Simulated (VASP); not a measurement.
# NaF (a cell with a defect) in VASP: settings compared

The runs below take NaF (a cell with a defect) through single point, relaxation of the atoms, with HSE06, PBEsol.

Everything below comes from runs of VASP 6.6.1. Logs are shortened: lines on timing, memory, paths and dates and some standing lists are left out, and cuts for length are marked.

**1. The cell of the first run**

The cell holds a defect, 62 atoms: a = 9.260 Å, b = 9.260 Å, c = 9.260 Å, α = 90.00°, β = 90.00°, γ = 90.00°.

**2. Single point, HSE06**

File POSCAR:

```
NaF
1.0
    9.2600000000      0.0000000000      0.0000000000
    0.0000000000      9.2600000000      0.0000000000
    0.0000000000      0.0000000000      9.2600000000
F Na
31 31
Direct
    0.2490150000      0.0064270000      0.0067600000
    0.2476620000      0.0074470000      0.4944510000
    0.2477900000      0.4941770000      0.0075850000
    0.2353070000      0.4943020000      0.4945240000
    0.7508970000      0.0015200000      0.0016880000
    0.7519060000      0.0024290000      0.4991040000
    0.7520220000      0.4989720000      0.0024730000
    0.7654980000      0.4988120000      0.4988840000
    0.0063350000      0.2493120000      0.0067230000
    0.0071730000      0.2480970000      0.4944330000
    0.0011970000      0.7511680000      0.0017460000
    0.0018040000      0.7523250000      0.4990920000
    0.4939220000      0.2480270000      0.0076110000
    0.4937380000      0.2357440000      0.4944490000
    0.4986360000      0.7523050000      0.0025310000
    0.4984470000      0.7659320000      0.4988540000
    0.0061260000      0.0065320000      0.2495820000
    0.0011750000      0.0014320000      0.7513830000
    0.0072820000      0.4942130000      0.2482610000
    0.0017620000      0.4989140000      0.7524800000
    0.4938220000      0.0075760000      0.2482390000
    0.4986010000      0.0022000000      0.7524930000
    0.4938260000      0.4941820000      0.2358670000
    0.4985370000      0.4986900000      0.7660580000
    0.2488710000      0.2492460000      0.7503560000
    0.2489130000      0.7500980000      0.2495820000
    0.2491780000      0.7506980000      0.7509370000
    0.7498160000      0.2493840000      0.2493940000
    0.7504780000      0.2495260000      0.7509920000
    0.7504320000      0.7507800000      0.2496790000
    0.7504460000      0.7507780000      0.7509330000
    0.9993850000      0.9996720000      0.9999500000
    0.9992970000      0.9997030000      0.5010290000
    0.9994020000      0.5007740000      0.9998980000
    0.9999760000      0.5008150000      0.5010690000
    0.5005350000      0.9996800000      0.9998740000
    0.5004280000      0.0003290000      0.5009910000
    0.5006240000      0.5008300000      0.0004710000
    0.2516330000      0.2517390000      0.9820930000
    0.2557160000      0.2562270000      0.5174670000
    0.2511590000      0.7481850000      0.9984390000
    0.2561910000      0.7423250000      0.5024330000
    0.7478230000      0.2515350000      0.9983500000
    0.7418990000      0.2565900000      0.5024300000
    0.7485100000      0.7487720000      0.9993720000
    0.7431060000      0.7434340000      0.5011670000
    0.2513510000      0.9818270000      0.2520910000
    0.2511300000      0.9981290000      0.7483200000
    0.2558650000      0.5171690000      0.2564390000
    0.2562510000      0.5021910000      0.7426980000
    0.7478770000      0.9981630000      0.2516590000
    0.7484760000      0.9992190000      0.7489750000
    0.7419380000      0.5022490000      0.2567510000
    0.7433240000      0.5010100000      0.7436190000
    0.9815120000      0.2518480000      0.2520610000
    0.9978730000      0.2514080000      0.7484570000
    0.9977900000      0.7479970000      0.2517160000
    0.9989090000      0.7487890000      0.7489480000
    0.5168360000      0.2561770000      0.2564000000
    0.5019370000      0.2565600000      0.7425210000
    0.5018880000      0.7423870000      0.2566820000
    0.5007360000      0.7434010000      0.7435840000
```

File INCAR.step1:

```
ALGO = Normal
EDIFF = 1E-5
ENCUT = 520
GGA = PE
GGA_COMPAT = F
ISIF = 2
ISMEAR = -1
ISYM = -1
KPAR = 1
LASPH = T
LCHARG = F
LREAL = Auto
LWAVE = T
NBANDS = 254
NELM = 120
PREC = Accurate
SIGMA = 0.05
```

File INCAR.step2:

```
ALGO = Normal
EDIFF = 1E-6
ENCUT = 520
GGA = PE
GGA_COMPAT = F
HFSCREEN = 0.2079
ISIF = 2
ISMEAR = -1
ISTART = 1
ISYM = -1
KPAR = 1
LASPH = T
LCHARG = F
LHFCALC = T
LREAL = Auto
LWAVE = F
NBANDS = 254
NELM = 120
PREC = Accurate
PRECFOCK = Fast
SIGMA = 0.05
```

File KPOINTS:

```
explicit points
1
Reciprocal
  0.25000000   0.25000000   0.25000000 1
```

Potentials or basis: VASP PAW PBE potentials, release 64 (F, Na_pv).

Run with:

```bash
cat potpaw_PBE.64/F/POTCAR potpaw_PBE.64/Na_pv/POTCAR > POTCAR
cp INCAR.step1 INCAR
mpirun -np 4 vasp_std > vasp.out
cp INCAR.step2 INCAR
mpirun -np 4 vasp_std > vasp.out
```

OUTCAR:

```text
EDIFF = 1E-6
   ENCUT = 520
   GGA = PE
   HFSCREEN = 0.2079
   ISIF = 2
   ISMEAR = -1
   ISTART = 1
   ISYM = -1
   LASPH = T
   LHFCALC = T
   LREAL = Auto
   NELM = 120
   PREC = Accurate
   PRECFOCK = Fast

 ion  position               nearest neighbor table
   1  0.249  0.006  0.007-  39 2.28  47 2.28  32 2.31  36 2.33
   2  0.248  0.007  0.494-  47 2.26  33 2.30  40 2.31  37 2.34
   3  0.248  0.494  0.008-  39 2.26  34 2.30  49 2.32  38 2.34
   4  0.235  0.494  0.495-  35 2.18  40 2.22  49 2.22  42 2.31  50 2.31
   5  0.751  0.002  0.002-  32 2.30  51 2.32  43 2.32  36 2.32  52 2.34  45 2.34
   6  0.752  0.002  0.499-  33 2.29  51 2.29  52 2.31  37 2.33
   7  0.752  0.499  0.002-  34 2.29  43 2.29  45 2.31  38 2.33
   8  0.765  0.499  0.499-  35 2.17  53 2.25  44 2.25  46 2.27  54 2.28
   9  0.006  0.249  0.007-  39 2.28  55 2.28  32 2.31  34 2.33
  10  0.007  0.248  0.494-  55 2.26  33 2.30  40 2.31  35 2.34
  11  0.001  0.751  0.002-  32 2.30  41 2.32  57 2.32  34 2.32  45 2.34  58 2.34
  12  0.002  0.752  0.499-  33 2.29  57 2.29  58 2.31  35 2.33
  13  0.494  0.248  0.008-  39 2.26  36 2.30  59 2.31  38 2.34
  14  0.494  0.236  0.494-  37 2.18  40 2.22  59 2.22  60 2.31  44 2.31
  15  0.499  0.752  0.003-  36 2.29  41 2.29  45 2.31  38 2.33
  16  0.498  0.766  0.499-  37 2.17  61 2.25  42 2.25  46 2.28  62 2.28
  17  0.006  0.007  0.250-  47 2.28  55 2.28  32 2.31  33 2.33
  18  0.001  0.001  0.751-  32 2.30  48 2.31  56 2.32  33 2.32  58 2.34  52 2.34
  19  0.007  0.494  0.248-  55 2.26  34 2.30  49 2.31  35 2.34
  20  0.002  0.499  0.752-  34 2.29  56 2.29  58 2.31  35 2.33
  21  0.494  0.008  0.248-  47 2.26  36 2.30  59 2.31  37 2.34
  22  0.499  0.002  0.752-  36 2.29  48 2.29  52 2.31  37 2.33
[... 23 lines left out ...]
  46  0.743  0.743  0.501-   8 2.27  16 2.28  31 2.31  30 2.33
  47  0.251  0.982  0.252-  26 2.15   2 2.26  21 2.26  17 2.28   1 2.28
  48  0.251  0.998  0.748-  27 2.29  22 2.29  18 2.31  25 2.33
  49  0.256  0.517  0.256-  26 2.16  23 2.22   4 2.22  19 2.31   3 2.32
  50  0.256  0.502  0.743-  24 2.25  27 2.30   4 2.31  25 2.34
  51  0.748  0.998  0.252-  30 2.29   6 2.29   5 2.32  28 2.33
  52  0.748  0.999  0.749-  31 2.30   6 2.31  22 2.31  29 2.32  18 2.34   5 2.34
  53  0.742  0.502  0.257-   8 2.25  30 2.30  23 2.31  28 2.34
  54  0.743  0.501  0.744-   8 2.28  24 2.28  31 2.31  29 2.33
  55  0.982  0.252  0.252-  28 2.15  10 2.26  19 2.26  17 2.28   9 2.28
  56  0.998  0.251  0.748-  29 2.29  20 2.29  18 2.32  25 2.32
  57  0.998  0.748  0.252-  30 2.29  12 2.29  11 2.32  26 2.33
  58  0.999  0.749  0.749-  31 2.30  12 2.31  20 2.31  27 2.32  18 2.34  11 2.34
  59  0.517  0.256  0.256-  28 2.16  23 2.22  14 2.22  21 2.31  13 2.31
  60  0.502  0.257  0.743-  24 2.25  29 2.30  14 2.31  25 2.35
  61  0.502  0.742  0.257-  16 2.25  30 2.30  23 2.31  26 2.34
  62  0.501  0.743  0.744-  24 2.28  16 2.28  31 2.31  27 2.33

IMPORTANT INFORMATION: All symmetrisations will be switched off!
NOSYMM: (Re-)initialisation of all symmetry stuff for point group C_1.

----------------------------------------------------------------------------------------

                                     Primitive cell

  volume of cell :     794.0228

  direct lattice vectors                    reciprocal lattice vectors
     9.260000000  0.000000000  0.000000000     0.107991361  0.000000000  0.000000000
     0.000000000  9.260000000  0.000000000     0.000000000  0.107991361  0.000000000
     0.000000000  0.000000000  9.260000000     0.000000000  0.000000000  0.107991361

  length of vectors
     9.260000000  9.260000000  9.260000000     0.107991361  0.107991361  0.107991361

  position of ions in fractional coordinates (direct lattice)
     0.249015000  0.006427000  0.006760000
     0.247662000  0.007447000  0.494451000
     0.247790000  0.494177000  0.007585000
     0.235307000  0.494302000  0.494524000
     0.750897000  0.001520000  0.001688000
     0.751906000  0.002429000  0.499104000
[... 54 lines left out ...]
     0.501888000  0.742387000  0.256682000
     0.500736000  0.743401000  0.743584000

  ion indices of the primitive-cell ions
   primitive index   ion index
                 1           1
                 2           2
                 3           3
                 4           4
                 5           5
                 6           6
[... 54 lines left out ...]
                61          61
                62          62

----------------------------------------------------------------------------------------

 KPOINTS: explicit points

Read explicit list of k-points.

 Found      1 k-points:

 Following reciprocal coordinates:
            Coordinates               Weight
  0.250000  0.250000  0.250000      1.000000
   k-points           NKPTS =      1   k-points in BZ     NKDIM =      1   number of bands    NBANDS=    256
   number of dos      NEDOS =    301   number of ions     NIONS =     62
   total plane-waves  NPLWV = 343000
   dimension x,y,z NGX =    70 NGY =   70 NGZ =   70
   dimension x,y,z NGXF=   140 NGYF=  140 NGZF=  140
   ions per type =              31  31
   NGX,Y,Z   is equivalent  to a cutoff of  12.57, 12.57, 12.57 a.u.
   NGXF,Y,Z  is equivalent  to a cutoff of  25.13, 25.13, 25.13 a.u.
 SYSTEM =  unknown system
   PREC   = accura    normal or accurate (medium, high low for compatibility)
   ISTART =      1    job   : 0-new  1-cont  2-samecut
   ICHARG =      0    charge: 1-file 2-atom 10-const
   ISPIN  =      1    spin polarized calculation?
   LNONCOLLINEAR =      F non collinear calculations
   LSORBIT =      F    spin-orbit coupling
   LASPH  =      T    aspherical Exc in radial PAW
   ENCUT  =  520.0 eV  38.22 Ry    6.18 a.u.  17.22 17.22 17.22*2*pi/ulx,y,z
   NELM   =    120;   NELMIN=  2; NELMDL=  0     # of ELM steps
   EDIFF  = 0.1E-05   stopping-criterion for ELM
   LREAL  =      T    real-space projection
   EDIFFG = 0.1E-04   stopping-criterion for IOM
   NSW    =      0    number of steps for IOM
   IBRION =     -1    ionic relax: 0-MD 1-quasi-New 2-CG
   NFREE  =      0    steps in history (QN), initial steepest desc. (CG)
   ISIF   =      2    stress and relaxation
   ISYM   =     -1    0-nonsym 1-usesym 2-fastsym
   POTIM  = 0.5000    time-step for ionic-motion
   TEBEG  =    0.0;   TEEND  =   0.0 temperature during run
   PSTRESS=    0.0 pullay stress
   NELECT =     434.0000    total number of electrons
   NUPDOWN=      -1.0000    fix difference up-down
   EMIN   =  10.00;   EMAX   =-10.00  energy-range for DOS
   EFERMI =   0.00;   METHOD = LEGACY
   ISMEAR =    -1;   SIGMA  =   0.05  broadening in eV -4-tet -1-fermi 0-gaus
   EFERMI_NEDOS =   21; number of points for ismear=-14 and -15
   IALGO  =     38    algorithm
   IMIX   =      1    mixing-type and parameters
     AMIX     =   0.40;   BMIX     =  1.00
     AMIX_MAG =   1.60;   BMIX_MAG =  1.00
  volume/ion in A,a.u.               =      12.81        86.42
  Fermi-wavevector in a.u.,A,eV,Ry     =   1.338527  2.529449 24.376934  1.791654
  Thomas-Fermi vector in A             =   2.466990
   LORBIT       =      0    0 simple, 1 ext, 2 COOP (PROOUT), +10 PAW based schemes
   GGA     = PE    functional components
   LHFCALC =     T    Hartree Fock is set to
   PRECFOCK=fast      Normal, Fast or Accurate (Low or Medium for compatibility)
   ENCUT4O =  -1.0   cutoff for four orbital integrals eV
   NKREDX  =     1    reduce k-point grid by
   NKREDY  =     1    reduce k-point grid by
   NKREDZ  =     1    reduce k-point grid by
   AEXX    =    0.2500 exact exchange contribution
   HFSCREEN=    0.2079 screening length (either q_TF or 0.3 A-1)
   HFSCREENC=   0.2079 screening length for correlation (either q_TF or 0.3 A-1)
   ENCUTFOCK=  -1.0 apply spherical cutoff to Coloumb kernel
   IVDW    =     0    specifies the selected vdW correction
   LEPSILON=     F    determine dielectric tensor
   LRPA    =     F    only Hartree local field effects (RPA)
 non-spin polarized calculation
  energy-cutoff  :      520.00
  volume of cell :      794.02
 maximum number of plane-waves:     21404
 NGX is ok and might be reduce to    70

 number of electron     433.9999747 magnetization

 Free energy of the ion-electron system (eV)
  ---------------------------------------------------
  ext. energy  EPLUGINS =         0.00000000
  ---------------------------------------------------
  free energy    TOTEN  =      -317.93088902 eV

  energy without entropy =     -317.93088902  energy(sigma->0) =     -317.93088902

 E-fermi :  -2.3421     XC(G=0):  -7.3585

 val. band max:       -3.6526963965   @ k =   0.2500   0.2500   0.2500
 cond. band min:       3.9938014562   @ k =   0.2500   0.2500   0.2500
 fundamental gap:      7.6464978527
 Fermi energy:        -2.3420720487

 k-point     1 :       0.2500    0.2500    0.2500
  band No.  band energies     occupation
      1     -25.4161      2.00000
      2     -25.3912      2.00000
      3     -25.3908      2.00000
      4     -25.2431      2.00000
      5     -25.2330      2.00000
      6     -25.2325      2.00000
[... 221 lines left out ...]
    228       8.1773      0.00000
    229       8.6747      0.00000
 [bands above 229 left out]

------------------------ aborting loop because EDIFF is reached ----------------------------------------

  FORCE on cell =-STRESS in cart. coord.  units (eV):
  Direction    XX          YY          ZZ          XY          YZ          ZX
  --------------------------------------------------------------------------------------
  -------------------------------------------------------------------------------------
  Total        3.3327229      3.3393949      3.3402216      0.1062438      0.1082344      0.1074076
  in kB        6.7247606      6.7382233      6.7398915      0.2143785      0.2183951      0.2167269
  external PRESSURE =       6.7342918 kB  Pullay stress =       0.0000000 kB

 VOLUME and BASIS-vectors are now :
 -----------------------------------------------------------------------------
  energy-cutoff  :      520.00
  volume of cell :      794.02
      direct lattice vectors                 reciprocal lattice vectors
     9.260000000  0.000000000  0.000000000     0.107991361  0.000000000  0.000000000
     0.000000000  9.260000000  0.000000000     0.000000000  0.107991361  0.000000000
     0.000000000  0.000000000  9.260000000     0.000000000  0.000000000  0.107991361

 POSITION                                       TOTAL-FORCE (eV/Angst)
 -----------------------------------------------------------------------------------
      2.30588      0.05951      0.06260        -0.000554     -0.006171     -0.007157
      2.29335      0.06896      4.57862         0.005837     -0.012138      0.006266
      2.29454      4.57608      0.07024         0.006061      0.006756     -0.012379
      2.17894      4.57724      4.57929         0.024546      0.008149      0.010734
      6.95331      0.01408      0.01563        -0.003940     -0.000697     -0.001905
      6.96265      0.02249      4.62170        -0.000251     -0.003879      0.002966
[... 54 lines left out ...]
      4.64748      6.87450      2.37688        -0.000247      0.006542     -0.000512
      4.63682      6.88389      6.88559         0.002623      0.004825      0.004822
 -----------------------------------------------------------------------------------
    total drift:                               -0.001687     -0.005142      0.000383

  FREE ENERGIE OF THE ION-ELECTRON SYSTEM (eV)
  ---------------------------------------------------
  free  energy   TOTEN  =      -317.9308890248 eV

  energy  without entropy=     -317.9308890248  energy(sigma->0) =     -317.93088902
```

Run time: 8 min. Hardware: 4 MPI ranks of Intel Xeon 6975P-C (Granite Rapids), shared host; peak memory 0.67 GiB.

Results:

- Free energy: -317.9309 eV
- Pressure: 0.7 GPa
- Largest force: 0.029 eV/Å
- Band gap on the k mesh: 7.65 eV

Forces on the atoms (eV/Å):
```
F   -0.001 -0.006 -0.007
F    0.006 -0.012  0.006
F    0.006  0.007 -0.012
F    0.025  0.008  0.011
F   -0.004 -0.001 -0.002
F    0.000 -0.004  0.003
F    0.000  0.002 -0.002
F   -0.002 -0.001  0.002
F   -0.009 -0.001 -0.004
F   -0.015  0.003  0.004
F    0.000 -0.004 -0.002
F    0.000 -0.003  0.002
F    0.006  0.004 -0.013
F    0.013  0.021  0.010
F    0.002 -0.001 -0.004
F   -0.001 -0.001  0.002
F   -0.006 -0.007 -0.002
F   -0.002  0.000 -0.003
F   -0.017  0.003  0.002
F    0.003  0.002 -0.001
F    0.005 -0.016  0.002
F    0.001  0.000 -0.001
F    0.012  0.013  0.023
F    0.000  0.002  0.001
F    0.006  0.003 -0.009
F    0.005 -0.011  0.001
F    0.001 -0.002  0.002
F   -0.015  0.005  0.009
F   -0.002  0.000 -0.005
F   -0.003 -0.005  0.002
F   -0.002  0.000 -0.001
Na   0.000  0.000 -0.001
Na   0.000  0.000  0.000
Na   0.001  0.001  0.000
Na  -0.004  0.001  0.000
Na  -0.001  0.000  0.000
Na   0.000  0.000  0.001
Na  -0.002  0.000 -0.001
Na  -0.006 -0.003 -0.007
Na  -0.004 -0.007  0.005
Na  -0.001 -0.002 -0.005
Na  -0.001  0.008  0.001
Na   0.000 -0.003 -0.003
Na   0.008 -0.001  0.000
Na   0.000  0.002 -0.002
Na   0.004  0.007  0.005
Na  -0.001 -0.006 -0.005
Na   0.000 -0.004  0.000
Na  -0.006  0.007 -0.007
Na  -0.002  0.001  0.005
Na  -0.002 -0.002 -0.001
Na   0.000 -0.002  0.001
Na   0.008  0.001 -0.002
Na   0.000  0.005  0.005
Na  -0.005 -0.004 -0.005
Na  -0.005  0.000 -0.002
Na  -0.003  0.002 -0.002
Na  -0.004  0.001  0.002
Na   0.007 -0.007 -0.007
Na  -0.001 -0.003  0.007
Na   0.000  0.007 -0.001
Na   0.003  0.005  0.005
```

Caveat: the PAW data sets were made with another functional, which shifts forces and pressure a little.

[end of part 1 of 2]
